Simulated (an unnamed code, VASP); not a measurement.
One calculation of Al, two programs

Contents of INCAR:

```
  PREC = Accurate
  ENCUT = 520
  EDIFF = 1E-6
  ISMEAR = 0
  SIGMA = 0.15
  LREAL = F
  LASPH = T
  NELM = 60
  ALGO = Fast
  ISIF = 2
  LWAVE = F
  LCHARG = F
  GGA = PS
  NBANDS = 18
```

Contents of KPOINTS:

```
regular mesh
0
Gamma
  19 19 4
```

Contents of POSCAR:

```
Al
1.0
    2.0239800000     -2.0239800000      0.0000000000
    2.0239800000      0.0000000000     -2.0239800000
   10.4572300000      7.0839300000      6.7466000000
Al
6
Direct
    0.6250083333      0.6111222222      0.0833166667
   -0.4583250000     -0.6111000000      0.9166500000
    0.2083416667      0.1666777778      0.2499833333
    0.3750083333      0.2777888889      0.5833166667
   -0.2083250000     -0.2777666667      0.4166500000
   -0.0416583333     -0.1666555556      0.7499833333
```

Input for the unnamed code:

```yaml
crystal:
  lattice:
    - [2.02398, -2.02398, 0.0]
    - [2.02398, 0.0, -2.02398]
    - [10.45723, 7.08393, 6.7466]
  atoms:
    - { symbol: Al, position: [0.6250083333, 0.6111222222, 0.0833166667] }
    - { symbol: Al, position: [-0.458325, -0.6111, 0.91665] }
    - { symbol: Al, position: [0.2083416667, 0.1666777778, 0.2499833333] }
    - { symbol: Al, position: [0.3750083333, 0.2777888889, 0.5833166667] }
    - { symbol: Al, position: [-0.208325, -0.2777666667, 0.41665] }
    - { symbol: Al, position: [-0.0416583333, -0.1666555556, 0.7499833333] }
basis:
  ecutwfc: 420
kpoints:
  mp_grid: { grid: [19, 19, 4] }
hamiltonian:
  xc: pbesol
scf:
  occupations: { method: gaussian, width: 0.15 }
output:
  forces: true
  stress: true
  eigenvalues: true
```

Alike in both runs: task single point; functional PBEsol; k mesh 19 × 19 × 4; occupations gaussian, width 0.15 eV; no spin polarisation.

```csv
,VASP,unnamed code
version,VASP 6.6.1,unnamed code
potentials or method,"VASP PAW PBE potentials, release 64 (Al)","scalar-relativistic, plane waves, PAW"
plane-wave cutoff (eV),520,420
valence electrons in the cell,18,18
```

|  | VASP | unnamed code | unnamed code less VASP |
| --- | --- | --- | --- |
| gap on the k mesh at the Fermi level (eV) | none | none | - |
| pressure (GPa) | -1.4 | -1.4 | -0.05 |
| traceless stress, the component that is largest in VASP (GPa) | 0.51 | 0.50 | -0.005 |
| rms of the force components (eV/Å) | 0.108 | 0.107 | -0.0007 |

VASP's potentials were made for PBE, not for PBEsol. Atom by atom the forces differ by 0.001 eV/Å (rms over components). A gap of «none» marks a metal or a gap that the smearing closes. With one functional, cell and mesh, what is left measures potentials, basis and numerics.

Time and hardware:

- unnamed code: 9.4 s of wall time on 2 threads of an AMD EPYC 9R45 (Zen 5), started by `dft run input.yaml --threads 2 --pin off --max-ram 5120MiB --backend cpu --events-out ev --progress --plain --runs-dir out`.

Each run was timed once on a host shared with other jobs, which can slow it. A time includes anything else that the run computed. The unnamed code was a development build. These times show the scale of the cost.
